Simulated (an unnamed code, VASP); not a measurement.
**BN: VASP beside the unnamed code**

The input INCAR:

```
ALGO     = Normal         # electronic algorithm
EDIFF    = 1E-7           # SCF threshold, eV
ENCUT    = 520            # plane-wave cutoff, eV
GGA      = CA             # functional
ISIF     = 2              # what is computed and relaxed
ISMEAR   = 0              # smearing method
LASPH    = T              # aspherical terms in the spheres
LCHARG   = T              # write CHGCAR
LELF     = T              # ELF
LREAL    = F              # projectors in reciprocal space
LVHAR    = T            
LWAVE    = F              # write WAVECAR
NBANDS   = 16             # bands
NELM     = 80             # most SCF steps
PREC     = Accurate       # precision mode
SIGMA    = 0.05           # smearing width, eV
```

KPOINTS

```
k-points
0
Gamma
  12 12 4
```

Contents of POSCAR:

```
BN
1.0
    2.6298888117      0.0000000000      0.0000000000
   -1.3149444058      2.2775505200      0.0000000000
    0.0000000000      0.0000000000      6.2333624614
B N
2 2
Direct
    0.3333333333      0.6666666667      0.2500000000
    0.6666666667      0.3333333333      0.7500000000
    0.3333333333      0.6666666667      0.7500000000
    0.6666666667      0.3333333333      0.2500000000
```

Input for the unnamed code:

```yaml
crystal:
  lattice:
    - [2.6298888117, 0.0, 0.0]
    - [-1.3149444058, 2.27755052, 0.0]
    - [0.0, 0.0, 6.2333624614]
  atoms:
    - { symbol: B, position: [0.3333333333, 0.6666666667, 0.25] }
    - { symbol: B, position: [0.6666666667, 0.3333333333, 0.75] }
    - { symbol: "N", position: [0.3333333333, 0.6666666667, 0.75] }
    - { symbol: "N", position: [0.6666666667, 0.3333333333, 0.25] }
basis:
  ecutwfc: 520.0
kpoints:
  mp_grid: { grid: [12, 12, 4] }
hamiltonian:
  xc: lda
  pseudopotentials: { kind: paw, paw: { folder: soft_1 } }
scf:
  occupations: { method: gaussian, width: 0.05 }
output:
  forces: true
  stress: true
  eigenvalues: true
```

Alike in both runs: task single point; functional LDA; k mesh 12 × 12 × 4; occupations gaussian, width 0.05 eV; no spin polarisation.

|  | VASP | unnamed code |
| --- | --- | --- |
| version | VASP 6.6.1 | unnamed code |
| potentials or method | VASP PAW LDA potentials, release 64 (B, N), cutoff 520 eV | scalar-relativistic, plane waves, PAW |
| valence electrons in the cell | 16 | 16 |

VASP gave:

```
gap on the k mesh at the Fermi level (eV) : 3.72
least direct gap on the mesh (eV)         : 3.95
```

Estimate the unnamed code's values.

gap on the k mesh at the Fermi level (eV): 3.73; least direct gap on the mesh (eV): 3.96.

LDA's correlation is that of Perdew and Zunger in VASP and of Perdew and Wang (1992) in the unnamed code.

How long it took:

|  | VASP | unnamed code |
| --- | --- | --- |
| wall time | not given | 1.3 s |
| run on | 1 core | 1 thread |
| processor | Intel Xeon 8259CL | Intel Xeon 6975P-C (Granite Rapids) |
| launch command | `mpirun -np 1 vasp_std > vasp.out` | `dft run input.yaml --threads 1 --pin off --max-ram 2048MiB --backend cpu --events-out ev --progress --plain --runs-dir out` |

Each time is that of a single run on a host shared with other jobs, which can slow it. A run may also have computed things that aren't shown. The unnamed code was a development build.
